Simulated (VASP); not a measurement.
Be, 2 atoms in the cell. It takes space group P6_3/mmc (No. 194, hexagonal). The conventional cell has a = 1.762 Å, b = 1.762 Å, c = 2.845 Å, α = 90.00°, β = 90.00°, γ = 120.00°. Be (site symmetry -6m2) has 12 Be at 1.75 to 1.76 Å within 2.3 Å. 

| Quantity | Value |
| --- | --- |
| Program | VASP 6.6.1 |
| Task | relaxation of cell and atoms |
| Functional | PBEsol |
| Potentials or basis | VASP PAW PBE potentials, release 64 (Be) |
| Cutoff | 600 eV |
| k mesh | 25 × 25 × 13 |
| Occupations | fermi-dirac, width 0.05 eV |
| Spin | no spin polarisation |
| Target pressure | 290 GPa |
| Dipole correction | no |
| Further INCAR settings | ALGO = Normal; EDIFF = 1e-07; IBRION = 2; EDIFFG = -0.005; NSW = 32; ISIF = 3 |

Potentials or basis: VASP PAW PBE potentials, release 64 (Be).

Run with:

```bash
$ cat potpaw_PBE.64/Be/POTCAR > POTCAR
$ mpirun -np 1 vasp_std > vasp.out
```

Hardware: 1 thread of Intel(R) Xeon(R) 6975P-C (Granite Rapids) (shared host).

Estimate the wall time of this run.

Run time: 11 s on 1 thread of Intel(R) Xeon(R) 6975P-C (Granite Rapids), with other jobs on the host, peak memory 0.13 GiB. Counts: scf iterations 19, k points 455, ion steps 3.
